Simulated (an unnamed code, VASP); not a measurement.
**Pt: VASP beside the unnamed code**

File INCAR:

```
  ALGO = Fast
  EDIFF = 1E-7
  ENCUT = 520
  GGA = PE
  ISIF = 2
  ISMEAR = 0
  LASPH = T
  LCHARG = T
  LELF = T
  LREAL = F
  LVHAR = T
  LWAVE = F
  NBANDS = 17
  NELM = 60
  PREC = Accurate
  SIGMA = 0.15
```

KPOINTS

```
k-points
0
Gamma
  18 18 10
```

Contents of POSCAR:

```
Pt
1.0
    3.0343935762      0.0000000000      0.0000000000
   -1.5171967881      2.3889653837      0.0000000000
    0.0000000000      0.0000000000      4.7813829983
Pt
2
Direct
    0.6666666667      0.3333333333      0.7500000000
    0.3333333333      0.6666666667      0.2500000000
```

Input for the unnamed code:

```yaml
crystal:
  lattice:
    - [3.0343935762, 0.0, 0.0]
    - [-1.5171967881, 2.3889653837, 0.0]
    - [0.0, 0.0, 4.7813829983]
  atoms:
    - { symbol: Pt, position: [0.6666666667, 0.3333333333, 0.75] }
    - { symbol: Pt, position: [0.3333333333, 0.6666666667, 0.25] }
basis:
  ecutwfc: 420
kpoints:
  mp_grid: { grid: [18, 18, 10] }
hamiltonian:
  xc: pbe
scf:
  occupations: { method: gaussian, width: 0.15 }
output:
  forces: true
  stress: true
  eigenvalues: true
```

Change from the starting cell: normal strain along x +0.1000, normal strain along y +0.0000.

Alike in both runs: task single point; functional PBE; k mesh 18 × 18 × 10; occupations gaussian, width 0.15 eV; no spin polarisation.

|  | VASP | unnamed code |
| --- | --- | --- |
| version | VASP 6.6.1 | unnamed code |
| potentials or method | VASP PAW PBE potentials, release 64 (Pt) | scalar-relativistic, plane waves, PAW |
| plane-wave cutoff (eV) | 520 | 420 |
| valence electrons in the cell | 20 | 36 |

```tsv
	VASP	unnamed code	unnamed code less VASP
gap on the k mesh at the Fermi level (eV)	none	none	-
pressure (GPa)	-17.3	-17.0	+0.32
traceless stress, the component that is largest in VASP (GPa)	-2.70	-2.72	-0.019
rms of the force components (eV/Å)	0.041	0.041	-0.0002
```

Atom by atom the forces differ by 0.000 eV/Å (rms over components). A gap of «none» marks a metal or a gap that the smearing closes. The functional is the same, so the differences come from potentials, cutoffs and numerics. VASP's potentials hold 20 valence electrons a cell and the unnamed code's 36, so a difference there can come from the potentials and not from the codes.

Neither program's run includes spin-orbit coupling.

Time and hardware:

- unnamed code: 11 s of wall time on 1 thread of an Intel Xeon 6975P-C (Granite Rapids), started by `dft run input.yaml --threads 1 --pin off --max-ram 2048MiB --backend cpu --events-out ev --progress --plain --runs-dir out`.

Each time is that of a single run on a shared host, so it is rough. A run may also have computed things that aren't shown. The unnamed code was a development build.
